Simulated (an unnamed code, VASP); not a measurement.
## One calculation of SrTiO3, two programs

File INCAR:

```
SYSTEM = SrTiO3
PREC = Accurate ; ENCUT = 600
EDIFF = 1E-6 ; ISMEAR = 0
SIGMA = 0.02 ; LREAL = .FALSE.
LASPH = .TRUE. ; NELM = 200
ALGO = Normal ; ISIF = 2
LWAVE = .FALSE. ; LCHARG = .TRUE.
LNONCOLLINEAR = .TRUE. ; MAGMOM = 0 0 0 0 0 0 0 0 0 0 0 0 0 0 0
LORBIT = 11 ; LSORBIT = .TRUE.
GGA_COMPAT = .FALSE. ; LORBMOM = .TRUE.
LMAXMIX = 4 ; GGA = PS
LVHAR = .TRUE. ; NBANDS = 55
```

The input KPOINTS:

```
regular mesh
0
G
  8 8 8
  0 0 0
```

The input POSCAR:

```
SrTiO3
1.0
    3.8911252391      0.0000000000      0.0000000000
    0.0000000000      3.8911252391      0.0000000000
    0.0000000000      0.0000000000      3.8911252391
Sr Ti O
1 1 3
Direct
    0.0000000000      0.0000000000      0.0000000000
    0.5000000000      0.5000000000      0.5000000000
    0.5000000000      0.0000000000      0.5000000000
    0.5000000000      0.5000000000      0.0000000000
    0.0000000000      0.5000000000      0.5000000000
```

Input for the unnamed code:

```yaml
crystal:
  lattice:
    - [3.8911252391, 0.0, 0.0]
    - [0.0, 3.8911252391, 0.0]
    - [0.0, 0.0, 3.8911252391]
  atoms:
    - { symbol: Sr, position: [0.0, 0.0, 0.0] }
    - { symbol: Ti, position: [0.5, 0.5, 0.5] }
    - { symbol: O, position: [0.5, 0.0, 0.5] }
    - { symbol: O, position: [0.5, 0.5, 0.0] }
    - { symbol: O, position: [0.0, 0.5, 0.5] }
basis:
  ecutwfc: 420
kpoints:
  mp_grid: { grid: [8, 8, 8] }
  band_path:
    path:
      - [[0.0, 0.0, 0.0], [0.0, 0.5, 0.0], [0.5, 0.5, 0.0], [0.0, 0.0, 0.0], [0.5, 0.5, 0.5], [0.0, 0.5, 0.0]]
      - [[0.5, 0.5, 0.5], [0.5, 0.5, 0.0]]
    npoints: 10
hamiltonian:
  xc: pbesol
scf:
  occupations: { method: gaussian, width: 0.02 }
  n_extra_bands: 16
output:
  forces: true
  stress: true
  eigenvalues: true
magnetization:
  noncollinear: true
  spin_orbit: true
```

Alike in both runs: task single point; functional PBEsol; k mesh 8 × 8 × 8; occupations gaussian, width 0.02 eV; non-collinear spin, spin-orbit coupling.

```csv
,VASP,unnamed code
version,VASP 6.6.1,unnamed code
potentials or method,"VASP PAW PBE potentials, release 64 (Sr_sv, Ti_sv, O)","plane waves, PAW"
plane-wave cutoff (eV),600,420
valence electrons in the cell,40,40
```

|  | VASP | unnamed code | unnamed code less VASP |
| --- | --- | --- | --- |
| pressure (GPa) | 0.5 | 0.0 | -0.52 |

VASP's potentials were made for PBE, not for PBEsol. With one functional, cell and mesh, what is left measures potentials, basis and numerics.

How long it took:

- unnamed code: 27 s of wall time on 4 threads of an Arm Neoverse N1, started by `dft run input.yaml --threads 4 --pin off --max-ram 6144MiB --backend cpu --events-out ev --progress --plain --runs-dir out`.

Each run was timed once on a shared host, so it is rough. A run may also have computed things that aren't shown. The unnamed code was a development build.
